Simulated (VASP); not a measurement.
Write the native input for VASP 6.6.1 that does the following.

| Quantity | Value |
| --- | --- |
| Task | single point |
| Functional | PBE |
| Potentials or basis | VASP PAW PBE potentials, release 64 (La, Gd, O) |
| Cutoff | 600 eV |
| k mesh | 6 × 4 × 4 |
| Occupations | gaussian, width 0.1 eV |
| Spin | collinear spin, ferromagnetic start |
| Starting moments | [0.0, 7.0, 0.0, 0.0] μB |
| Dipole correction | no |
| Further INCAR settings | ALGO = Normal; EDIFF = 1e-06; NBANDS = 32 |

The structure of LaGdO2 lies in POSCAR:

```
LaGdO2
1.0
    3.0713039500      0.0000000000      0.0000000000
    0.0000000000      3.7592746300      0.0000000000
    0.0000000000      0.0000000000      5.9799381100
La Gd O
1 1 2
Direct
    0.0000000000      0.0000000000      0.5000000000
    0.0000000000      0.5000000000      0.0000000000
    0.5000000000      0.0000000000      0.7303900100
    0.5000000000      0.0000000000      0.2696099900
```

The cell was generated, and may not be a known phase.

The input as run:

INCAR

```
SYSTEM = LaGdO2
  ALGO = Normal
  EDIFF = 1E-6
  ENCUT = 600
  GGA = PE
  GGA_COMPAT = .FALSE.
  ISIF = 2
  ISMEAR = 0
  ISPIN = 2
  LASPH = .TRUE.
  LCHARG = .TRUE.
  LELF = .TRUE.
  LMAXMIX = 6
  LORBIT = 11
  LREAL = .FALSE.
  LVHAR = .TRUE.
  LWAVE = .FALSE.
  MAGMOM = 0 7 0 0
  NBANDS = 32
  NELM = 200
  PREC = Accurate
  SIGMA = 0.1
```

KPOINTS

```
k-points
0
G
  6 4 4
  0 0 0
```

Potentials or basis: VASP PAW PBE potentials, release 64 (La, Gd, O).

Command:

```console
$ cat potpaw_PBE.64/La/POTCAR potpaw_PBE.64/Gd/POTCAR potpaw_PBE.64/O/POTCAR > POTCAR
$ mpirun -np 1 vasp_std > vasp.out
```

Results of the run:

| Quantity | Value |
| --- | --- |
| Pressure | 34.3 GPa |
| Largest force | 7.662 eV/Å |
| Net moment | 7.54 μB per cell |
| Site moments | La +0.06; Gd +6.88; O -0.02 μB |
| Valence electrons inside the program's atomic spheres | La 9.56; Gd 15.31; O 5.07 |

Caveat: the k points lie up to 0.42 Å⁻¹ apart; a cell with one magnetic atom can't hold antiferromagnetic order, which such compounds often take; forces of over 1 eV/Å act on the atoms, so gaps and moduli don't describe the material at rest.

Run time: 13 min on 1 thread of Oxide Virtual Turin-like Processor, with other jobs on the host, peak memory 0.34 GiB.
